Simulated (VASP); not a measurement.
Set up this calculation in VASP 6.6.1, as the native input.

```yaml
Task: single point
Functional: PBEsol
Potentials_or_basis: VASP PAW PBE potentials, release 64 (Sc_sv, Pt)
Cutoff: 520 eV
k_mesh: 6 × 6 × 6
Occupations: gaussian, width 0.1 eV
Spin: no spin polarisation
Dipole_correction: no
Further_INCAR_settings: ALGO = Normal; EDIFF = 1e-06; NBANDS = 18
```

The structure of ScPt lies in POSCAR:

```
ScPt
1.0
    3.2508822450      0.0354265446      0.0191802370
    0.0354265446      3.2379174863     -0.0026904516
    0.0191802370     -0.0026904516      3.2637264615
Sc Pt
1 1
Direct
    0.5123731138      0.4911545479      0.5781365339
    0.0250123417     -0.0508557917     -0.0013155862
```

One way to write it, as run:

INCAR

```
SYSTEM = ScPt
PREC = Accurate
ENCUT = 520
EDIFF = 1E-6
ISMEAR = 0
SIGMA = 0.1
LREAL = .FALSE.
LASPH = .TRUE.
NELM = 100
ALGO = Normal
ISIF = 2
LWAVE = .FALSE.
LCHARG = .TRUE.
GGA = PS
LELF = .TRUE.
LVHAR = .TRUE.
NBANDS = 18
```

KPOINTS

```
regular mesh
0
G
  6 6 6
  0 0 0
```

Potentials or basis: VASP PAW PBE potentials, release 64 (Sc_sv, Pt).

The run is started by

```console
$ cat potpaw_PBE.64/Sc_sv/POTCAR potpaw_PBE.64/Pt/POTCAR > POTCAR
$ mpirun -np 1 vasp_std > vasp.out
```

It gave:

```json
{"Pressure": "5.2 GPa", "Largest force": "1.451 eV/Å"}
```

Caveat: the PAW data sets were made with another functional, which shifts forces and pressure a little.

It took 31 s on 1 thread of Intel(R) Xeon(R) Platinum 8259CL CPU @ 2.50GHz (Skylake/Cascade Lake) (shared host), peak memory 0.19 GiB.
